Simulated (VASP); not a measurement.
Wanted: the native input for a VASP 6.6.1 run.

* Task: single point
* Functional: r2SCAN
* Potentials or basis: VASP PAW PBE potentials, release 64 (Pt, Se)
* Cutoff: 520 eV
* k mesh: 12 × 12 × 1
* Occupations: gaussian, width 0.01 eV
* Spin: no spin polarisation
* Dipole correction: yes
* Further INCAR settings: ALGO = Normal; EDIFF = 1e-06; NBANDS = 18

Slab: PtSe2, a slab with vacuum.

```xyz
3
Lattice="3.5547 0.0000 0.0000 -1.7773 3.0784 0.0000 0.0000 0.0000 30.0621" Properties=species:S:1:pos:R:3 pbc="T T T"
Pt    0.0000    0.0000    9.0000
Se    0.0000    2.0523   10.4013
Se    1.7773    1.0261    7.5987
```

This cell differs from its parent crystal: strain -4.0%.

The input as run:

POSCAR

```
PtSe2
1.0
    3.5546756779      0.0000000000      0.0000000000
   -1.7773378389      3.0784394393      0.0000000000
    0.0000000000      0.0000000000     30.0620632936
Pt Se
1 2
Direct
    0.0000000000      0.0000000000      0.2993806484
    0.3333333333      0.6666666667      0.3459957337
    0.6666666667      0.3333333333      0.2527655630
```

INCAR.step1

```
SYSTEM = PtSe2
ALGO = Normal ; DIPOL = 0.5 0.5 0.299
EDIFF = 1E-4 ; ENCUT = 520
GGA = PE ; IDIPOL = 3
ISMEAR = 0 ; LASPH = .TRUE.
LCHARG = .FALSE. ; LDIPOL = .TRUE.
LREAL = .FALSE. ; LWAVE = .TRUE.
NBANDS = 18 ; NELM = 80
PREC = Accurate ; SIGMA = 0.01
```

INCAR.step2

```
SYSTEM = PtSe2
ALGO = Normal ; DIPOL = 0.5 0.5 0.299
EDIFF = 1E-6 ; ENCUT = 520
IDIPOL = 3 ; ISIF = 2
ISMEAR = 0 ; ISTART = 1
LASPH = .TRUE. ; LCHARG = .TRUE.
LDIPOL = .TRUE. ; LELF = .TRUE.
LMIXTAU = .TRUE. ; LREAL = .FALSE.
LVACPOTAV = .TRUE. ; LVHAR = .TRUE.
LWAVE = .FALSE. ; METAGGA = R2SCAN
NBANDS = 18 ; NELM = 80
PREC = Accurate ; SIGMA = 0.01
```

KPOINTS

```
k-points
0
G
  12 12 1
  0 0 0
```

Potentials or basis: VASP PAW PBE potentials, release 64 (Pt, Se).

Command:

```sh
$ cat potpaw_PBE.64/Pt/POTCAR potpaw_PBE.64/Se/POTCAR > POTCAR
$ cp INCAR.step1 INCAR
$ mpirun -np 1 vasp_std > vasp.out
$ cp INCAR.step2 INCAR
$ mpirun -np 1 vasp_std > vasp.out
```

It gave:

```json
{"Largest force": "0.018 eV/Å", "Band gap on the k mesh": "1.24 eV, indirect (least direct gap 1.70 eV)", "Ionisation potential of the upper face": "5.56 eV"}
```

Caveat: the cell differs from its parent crystal (strain -4.0%); the PAW data sets were made with another functional, which shifts forces and pressure a little; spin-orbit coupling is left out, which moves the levels of the heavy elements.

Wall time 7.6 min on 1 thread of AMD EPYC 9R45 96-Core Processor (Zen 5), on a shared host, peak memory 0.5 GiB.
